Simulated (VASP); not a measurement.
**ZnO: electric field gradients with LDA**

Crystal: ZnO.

```
CELL_PARAMETERS angstrom
3.24931 0.00000 0.00000
-1.62465 2.81398 0.00000
0.00000 0.00000 5.20571
ATOMIC_POSITIONS crystal
Zn 0.33333 0.66667 0.50000
Zn 0.66667 0.33333 0.00000
O 0.66667 0.33333 0.37901
O 0.33333 0.66667 0.87901
```

```
Program                : VASP 6.6.1
Task                   : electric field gradients
Functional             : LDA
Potentials or basis    : VASP PAW LDA potentials, release 64 (Zn, O_h)
Cutoff                 : 1000 eV
k mesh                 : 8 × 8 × 5
Occupations            : fermi-dirac, width 0.02 eV
Spin                   : no spin polarisation
Dipole correction      : no
Further INCAR settings : ALGO = Normal; EDIFF = 1e-08; NBANDS = 26
```

| Quantity | Value |
| --- | --- |
| Pressure | -6.0 GPa |
| Largest force | 0.055 eV/Å |
| Band gap on the k mesh | 0.74 eV |
| Largest electric field gradient by atom | Zn +0.8; O -2.1 V/Å² |

Forces on the atoms (eV/Å):
```
Zn   0.000  0.000 -0.055
Zn   0.000  0.000 -0.055
O    0.000  0.000  0.055
O    0.000  0.000  0.055
```

Stress tensor (GPa, compression positive):
```
-6.58  0.00  0.00
 0.00 -6.58  0.00
 0.00  0.00 -4.80
```

Levels at points of the mesh, in eV from the valence-band top:
| k point | band 15 | band 16 | band 17 | band 18 | band 19 | band 20 | band 21 | band 22 |
| --- | --- | --- | --- | --- | --- | --- | --- | --- |
| (0.00, 0.00, 0.00) | -0.82 | -0.07 | 0.00 | 0.00 | 0.74 | 5.09 | 8.13 | 12.65 |
| (0.50, 0.00, 0.00) | -2.87 | -2.31 | -1.31 | -0.83 | 5.68 | 6.71 | 7.46 | 8.34 |

Electric field gradients, principal values (V/Å²):
| atom | least | middle | greatest (by size) |
| --- | --- | --- | --- |
| 1 Zn | -0.419 | -0.421 | 0.839 |
| 2 Zn | -0.419 | -0.421 | 0.839 |
| 3 O | 1.039 | 1.041 | -2.079 |
| 4 O | 1.039 | 1.041 | -2.079 |

It took 84 s on 1 thread of Intel(R) Xeon(R) Platinum 8259CL CPU @ 2.50GHz (Skylake/Cascade Lake) (shared host), peak memory 0.25 GiB.

Caveat: the cell stands under tension; semilocal functionals underestimate gaps, and a narrow one can read as zero; without QUAD_EFG the Cq values of the log hold for a quadrupole moment of 1 mb, not for the nuclei. A hybrid or GW would open this gap; LDA tends to underestimate it.
